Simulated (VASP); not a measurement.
Te2Mo: single point with PBEsol+D3(BJ)

System: Te2Mo, a slab with vacuum.

```
CELL_PARAMETERS angstrom
3.56972 0.00000 0.00000
-1.78486 3.09147 0.00000
0.00000 0.00000 24.70000
ATOMIC_POSITIONS crystal
Te 0.66667 0.33333 0.31152
Te 0.66667 0.33333 0.45452
Mo 0.33333 0.66667 0.38306
```

```yaml
Program: VASP 6.6.1
Task: single point
Functional: PBEsol
Dispersion: D3(BJ)
Potentials_or_basis: VASP PAW PBE potentials, release 64 (Te, Mo_sv)
Cutoff: 400 eV
k_mesh: 12 × 12 × 1
Occupations: gaussian, width 0.04 eV
Spin: no spin polarisation
Dipole_correction: yes
Further_INCAR_settings: ALGO = Normal; EDIFF = 1e-06; NBANDS = 20; NELMDL = -8
```

| Item | Value |
| --- | --- |
| Largest force | 0.076 eV/Å |
| Band gap on the k mesh | 1.00 eV |
| Dispersion energy per atom | -0.337 eV |

Forces on the atoms (eV/Å):
```
Te   0.000  0.000 -0.053
Te   0.000  0.000  0.076
Mo   0.000  0.000 -0.023
```

Levels at points of the mesh, in eV from the valence-band top:
```tsv
k point	band 11	band 12	band 13	band 14	band 15	band 16
(0.00, 0.00, 0.00)	-0.94	-0.94	-0.29	3.09	3.09	3.42
(0.50, 0.00, 0.00)	-1.44	-0.69	-0.38	1.38	1.74	3.39
```

It took 2.3 min on 1 thread of Intel(R) Xeon(R) Processor (Emerald Rapids), with other jobs on the host, peak memory 0.31 GiB.

Caveat: the PAW data sets were made with another functional, which shifts forces and pressure a little; spin-orbit coupling is left out, which moves the levels of the heavy elements.
